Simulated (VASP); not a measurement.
# GaP (F-43m) in VASP: notebook, part 2 of 2

VASP 6.6.1. Earlier steps stand in the parts before.

## (3) Relaxation of cell and atoms, PBE

This run uses another cell than the first one, of 20.24 Å³/atom.

Contents of INCAR:

```
ALGO = Normal ; EDIFF = 1E-7
EDIFFG = -0.002 ; ENCUT = 500
GGA = PE ; GGA_COMPAT = F
IBRION = 2 ; ISIF = 3
ISMEAR = 0 ; LASPH = T
LCHARG = F ; LREAL = F
LWAVE = F ; NELM = 120
NELMIN = 4 ; NSW = 100
PREC = Accurate ; SIGMA = 0.02
```

Contents of KPOINTS:

```
k-points
0
Gamma
  12 12 12
```

Contents of POSCAR:

```
GaP
1.0
    0.0000000000      2.7252500000      2.7252500000
    2.7252500000      0.0000000000      2.7252500000
    2.7252500000      2.7252500000      0.0000000000
Ga P
1 1
Direct
    0.0000000000      0.0000000000      0.0000000000
    0.2500000000      0.2500000000      0.2500000000
```

Potentials or basis: VASP PAW PBE potentials, release 64 (Ga_d, P).

The run is started by

```sh
> cat potpaw_PBE.64/Ga_d/POTCAR potpaw_PBE.64/P/POTCAR > POTCAR
> mpirun -np 1 vasp_std > vasp.out
```

OUTCAR:

```text
EDIFF = 1E-7
   EDIFFG = -0.002
   ENCUT = 500
   GGA = PE
   IBRION = 2
   ISIF = 3
   ISMEAR = 0
   LASPH = T
   LREAL = F
   NELM = 120
   NELMIN = 4
   NSW = 100
   PREC = Accurate

 ion  position               nearest neighbor table
   1  0.000  0.000  0.000-   2 2.36   2 2.36   2 2.36   2 2.36
   2  0.250  0.250  0.250-   1 2.36   1 2.36   1 2.36   1 2.36

  LATTYP: Found a face centered cubic cell.
 ALAT       =     5.4505000000

  Lattice vectors:

 A1 = (   0.0000000000,   2.7252500000,   2.7252500000)
 A2 = (   2.7252500000,   0.0000000000,   2.7252500000)
 A3 = (   2.7252500000,   2.7252500000,   0.0000000000)

Analysis of symmetry for initial positions (statically):
=====================================================================
 Subroutine PRICEL returns:
 Original cell was already a primitive cell.

 Routine SETGRP: Setting up the symmetry group for a
 face centered cubic supercell.

 Subroutine GETGRP returns: Found 24 space group operations
 (whereof 24 operations were pure point group operations)
 out of a pool of 48 trial point group operations.

The static configuration has the point symmetry T_d .

Analysis of symmetry for dynamics (positions and initial velocities):
=====================================================================
 Subroutine PRICEL returns:
 Original cell was already a primitive cell.

[... 231 lines left out ...]
  ---------------------------------------------------
  ext. energy  EPLUGINS =         0.00000000
  ---------------------------------------------------
  free energy    TOTEN  =        -9.12762561 eV

  energy without entropy =       -9.12762561  energy(sigma->0) =       -9.12762561

 E-fermi :   4.4407     XC(G=0):  -9.6972

 val. band max:        4.3493330952   @ k =   0.0000   0.0000   0.0000
 cond. band min:       5.9285059901   @ k =   0.0000   0.0000   0.0000
 fundamental gap:      1.5791728949
 Fermi energy:         4.4407298024

 k-point     1 :       0.0000    0.0000    0.0000
  band No.  band energies     occupation
      1     -10.1528      2.00000
      2     -10.1528      2.00000
      3     -10.1528      2.00000
      4     -10.0619      2.00000
      5     -10.0619      2.00000
      6      -7.9204      2.00000
      7       4.3493      2.00000
      8       4.3493      2.00000
      9       4.3493      2.00000
     10       5.9285      0.00000
     11       8.2459      0.00000
     12       8.2459      0.00000
     13       8.2459      0.00000
[... 354 lines left out ...]
  band No.  band energies     occupation
      1     -10.2279      2.00000
      2     -10.1262      2.00000
      3     -10.1212      2.00000
      4     -10.0615      2.00000
      5     -10.0565      2.00000
      6      -5.7416      2.00000
      7      -1.9309      2.00000
      8       1.6776      2.00000
      9       2.9505      2.00000
     10       7.0947      0.00000
     11       9.0579      0.00000
     12       9.9817      0.00000
     13      12.3984      0.00000

 [... further k-points ...]

------------------------ aborting loop because EDIFF is reached ----------------------------------------

  FORCE on cell =-STRESS in cart. coord.  units (eV):
  Direction    XX          YY          ZZ          XY          YZ          ZX
  --------------------------------------------------------------------------------------
  -------------------------------------------------------------------------------------
  Total        0.0000689      0.0000689      0.0000689     -0.0000000      0.0000000     -0.0000000
  in kB        0.0026463      0.0026463      0.0026463     -0.0000000      0.0000000     -0.0000000
  external PRESSURE =       0.0026463 kB  Pullay stress =       0.0000000 kB
[... 17 lines left out ...]
  FREE ENERGIE OF THE ION-ELECTRON SYSTEM (eV)
  ---------------------------------------------------
  free  energy   TOTEN  =        -9.1276256086 eV

  energy  without entropy=       -9.1276256086  energy(sigma->0) =       -9.12762561

 reached required accuracy - stopping structural energy minimisation
```

CONTCAR:

```text
GaP
   1.00000000000000
     0.0000000000000000    2.7526741855595058    2.7526741855595058
     2.7526741855595058   -0.0000000000000000    2.7526741855595058
     2.7526741855595058    2.7526741855595058    0.0000000000000000
  Ga              P
     1     1
Direct
     0.0000000000000000    0.0000000000000000    0.0000000000000000
     0.2500000000000000    0.2500000000000000    0.2500000000000000

  0.00000000E+00  0.00000000E+00  0.00000000E+00
  0.00000000E+00  0.00000000E+00  0.00000000E+00
```

Run time: 56 s. Hardware: 1 thread of Intel Xeon 8259CL, shared host; peak memory 0.18 GiB.

What came out:

```
Free energy                           : -9.1276 eV
Relaxed volume                        : 20.86 Å³/atom
Relaxed cell                          : a = 3.893 Å, b = 3.893 Å, c = 3.893 Å, α = 60.00°, β = 60.00°, γ = 60.00°
Space group after relaxing (to 0.1 Å) : F-43m (No. 216)
Energy gained by relaxing             : 4.6 meV/atom
Ionic steps                           : 3
Pressure after relaxing               : 0.0 GPa
Band gap on the k mesh                : 1.58 eV
```

Step by step:
```
step  energy change (eV)  largest force (eV/Å)  pressure (GPa)  volume (Å³)
   1              0.0000                0.0000            2.47        40.48
   2             -0.0071                0.0000           -1.08        42.34
   3             -0.0093                0.0000            0.00        41.72
```

Final structure:
```yaml
crystal:
  lattice:
    - [0.00000, 2.75267, 2.75267]
    - [2.75267, 0.00000, 2.75267]
    - [2.75267, 2.75267, 0.00000]
  atoms:
    - { symbol: Ga, position: [0.00000, 0.00000, 0.00000] }
    - { symbol: P, position: [0.25000, 0.25000, 0.25000] }
```

Levels at points of the mesh, in eV from the valence-band top:
```
           k point  band 6  band 7  band 8  band 9  band 10  band 11  band 12  band 13
(0.00, 0.00, 0.00)  -12.27    0.00    0.00    0.00     1.58     3.90     3.90     3.90
(0.50, 0.00, 0.00)  -10.30   -6.46   -1.07   -1.07     1.58     4.73     4.73     8.23
(0.50, 0.50, 0.00)   -9.44   -6.61   -2.58   -2.58     1.72     1.85    10.37    10.37
```
